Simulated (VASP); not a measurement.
Set up this calculation in VASP 6.6.1, as the native input.

* Task: single point
* Functional: PBEsol
* Potentials or basis: VASP PAW PBE potentials, release 64 (Hf_pv)
* Cutoff: 520 eV
* k mesh: 10 × 10 × 1
* Occupations: gaussian, width 0.1 eV
* Spin: no spin polarisation
* Dipole correction: yes
* Further INCAR settings: ALGO = Fast; EDIFF = 1e-07; NBANDS = 44

The structure of Hf lies in POSCAR:

```
Hf
1.0
    3.4906552834      0.0000000000      0.0000000000
    0.0000000000      3.4906552834      0.0000000000
    0.0000000000      0.0000000000     25.4719658503
Hf
7
Direct
    0.5000000000      0.5000000000      0.2944413495
    0.0000000000      0.0000000000      0.3629608997
    0.5000000000      0.5000000000      0.4314804498
    0.0000000000      0.0000000000      0.5000000000
    0.5000000000      0.5000000000      0.5685195502
    0.0000000000      0.0000000000      0.6370391003
    0.5000000000      0.5000000000      0.7055586505
```

These files were run (other wordings do the same):

INCAR

```
ALGO = Fast
DIPOL = 0.5 0.5 0.500
EDIFF = 1E-7
ENCUT = 520
GGA = PS
IDIPOL = 3
ISIF = 2
ISMEAR = 0
LASPH = T
LCHARG = F
LDIPOL = T
LREAL = F
LWAVE = F
NBANDS = 44
NELM = 100
PREC = Accurate
SIGMA = 0.1
```

KPOINTS

```
k-points
0
Gamma
  10 10 1
```

Potentials or basis: VASP PAW PBE potentials, release 64 (Hf_pv).

The run is started by

```console
$ cat potpaw_PBE.64/Hf_pv/POTCAR > POTCAR
$ mpirun -np 1 vasp_std > vasp.out
```

Results of the run:

| Quantity | Value |
| --- | --- |
| Largest force | 0.513 eV/Å |
| Band gap on the k mesh | zero (bands 35 and 36 overlap by 1.63 eV) |

Caveat: the PAW data sets were made with another functional, which shifts forces and pressure a little; spin-orbit coupling is left out, which moves the levels of the heavy elements.

It took 14 min on 1 thread of Intel(R) Xeon(R) Platinum 8488C (Sapphire Rapids) (shared host), peak memory 0.48 GiB.
